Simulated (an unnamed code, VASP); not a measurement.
**P: VASP beside the unnamed code**

Contents of POSCAR:

```
P
1.0
    3.2837277200      0.0000000000      0.0000000000
    0.0000000000     34.8570309900      0.0000000000
    0.0000000000      0.0000000000      4.6320847100
P
4
Direct
    0.5000000000      0.9702614300      0.9078492800
    0.5000000000      0.0297385700      0.0921507200
    0.0000000000      0.0297385700      0.4078492800
    0.0000000000      0.9702614300      0.5921507200
```

The input INCAR.step1:

```
ALGO = Normal
EDIFF = 1E-5
ENCUT = 520
GGA = PE
ISIF = 2
ISMEAR = -1
KPAR = 4
LASPH = T
LCHARG = F
LREAL = F
LWAVE = T
NBANDS = 18
NELM = 60
PREC = Accurate
SIGMA = 0.05
```

Contents of INCAR.step2:

```
ALGO = Normal
EDIFF = 1E-6
ENCUT = 520
GGA = PE
HFSCREEN = 0.2079
ISIF = 2
ISMEAR = -1
ISTART = 1
KPAR = 4
LASPH = T
LCHARG = F
LHFCALC = T
LREAL = F
LWAVE = F
NBANDS = 18
NELM = 60
PREC = Accurate
PRECFOCK = Normal
SIGMA = 0.05
```

KPOINTS

```
k-points
0
Gamma
  6 2 4
```

The input input:

```
crystal:
  lattice:
    - [3.28372772, 0.0, 0.0]
    - [0.0, 34.85703099, 0.0]
    - [0.0, 0.0, 4.63208471]
  atoms:
    - { symbol: P, position: [0.5, 0.97026143, 0.90784928] }
    - { symbol: P, position: [0.5, 0.02973857, 0.09215072] }
    - { symbol: P, position: [0.0, 0.02973857, 0.40784928] }
    - { symbol: P, position: [0.0, 0.97026143, 0.59215072] }
hamiltonian:
  xc: hse06
  pseudopotentials: { kind: paw }
kpoints:
  mp_grid: { grid: [6, 2, 4] }
  band_path:
    path:
      - [[0.0, 0.0, 0.0], [-0.5, 0.0, 0.0], [-0.5, 0.0, -0.5], [0.0, 0.0, -0.5], [0.0, 0.0, 0.0], [0.0, -0.5, 0.0], [-0.5, -0.5, 0.0], [-0.5, -0.5, -0.5], [0.0, -0.5, -0.5], [0.0, -0.5, 0.0]]
      - [[0.0, 0.0, -0.5], [0.0, -0.5, -0.5]]
      - [[-0.5, -0.5, 0.0], [-0.5, 0.0, 0.0]]
      - [[-0.5, 0.0, -0.5], [-0.5, -0.5, -0.5]]
    npoints: 4
scf:
  occupations: { method: fermi_dirac, width: 0.05 }
  n_extra_bands: 10
output:
  forces: true
  stress: true
  eigenvalues: true
  fatbands: false
```

Alike in both runs: functional HSE06; k mesh 6 × 2 × 4; occupations fermi-dirac, width 0.05 eV; no spin polarisation.

|  | VASP | unnamed code |
| --- | --- | --- |
| version | VASP 6.6.1 | unnamed code |
| potentials or method | VASP PAW PBE potentials, release 64 (P) | unnamed-code PAW |
| plane-wave cutoff (eV) | 520 | 420 |
| valence electrons in the cell | 20 | 20 |
| task | single point | band structure |

VASP gave:

* gap on the k mesh at the Fermi level (eV): 1.62
* least direct gap on the mesh (eV): 1.62
* rms of the force components (eV/Å): 0.080

Problem. What did the unnamed code give for the same quantities?

Solution. gap on the k mesh at the Fermi level (eV): 1.60; least direct gap on the mesh (eV): 1.60; rms of the force components (eV/Å): 0.082.

Atom by atom the forces differ by 0.050 eV/Å (rms over components).

Time and hardware:

- unnamed code: 123 s of wall time on 1 NVIDIA H100 GPU, with 2 threads of an AMD EPYC 7R13 (Zen 3).

Each run was timed once on a host shared with other jobs, which can slow it. A run may also have computed things that aren't shown. The unnamed code was a development build.
